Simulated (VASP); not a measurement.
## SrTe: single point with PBE

The system is SrTe.

```
Sr Te
1.0
     0.00000    3.66020    3.66020
     3.66020    0.00000    3.66020
     3.66020    3.66020    0.00000
Sr Te
1 1
Direct
  0.00000 0.00000 0.00000
  0.25000 0.25000 0.25000
```

```
Program                : VASP 6.6.1
Task                   : single point
Functional             : PBE
Potentials or basis    : VASP PAW PBE potentials, release 64 (Sr_sv, Te)
Cutoff                 : 500 eV
k mesh                 : 4 × 4 × 4
Occupations            : gaussian, width 0.1 eV
Spin                   : no spin polarisation
Dipole correction      : no
Further INCAR settings : ALGO = Normal; EDIFF = 1e-06; NBANDS = 15
```

```
Pressure               : 1.5 GPa
Band gap on the k mesh : 2.88 eV (least direct gap 3.07 eV)
```

Levels at points of the mesh, in eV from the valence-band top:
| k point | band 5 | band 6 | band 7 | band 8 | band 9 | band 10 | band 11 | band 12 |
| --- | --- | --- | --- | --- | --- | --- | --- | --- |
| (0.00, 0.00, 0.00) | -8.79 | -0.19 | -0.19 | -0.19 | 2.88 | 4.92 | 4.92 | 6.99 |
| (0.50, 0.00, 0.00) | -8.53 | -1.03 | -0.07 | -0.07 | 4.43 | 5.01 | 5.01 | 5.15 |
| (0.50, 0.50, 0.00) | -8.45 | -1.16 | 0.00 | 0.00 | 3.12 | 4.30 | 5.78 | 5.78 |

Wall time 30 s on 1 thread of Intel Xeon 8259CL (shared host), peak memory 0.24 GiB.

Caveat: spin-orbit coupling is left out, which moves the levels of the heavy elements. A k mesh can miss the band edges.
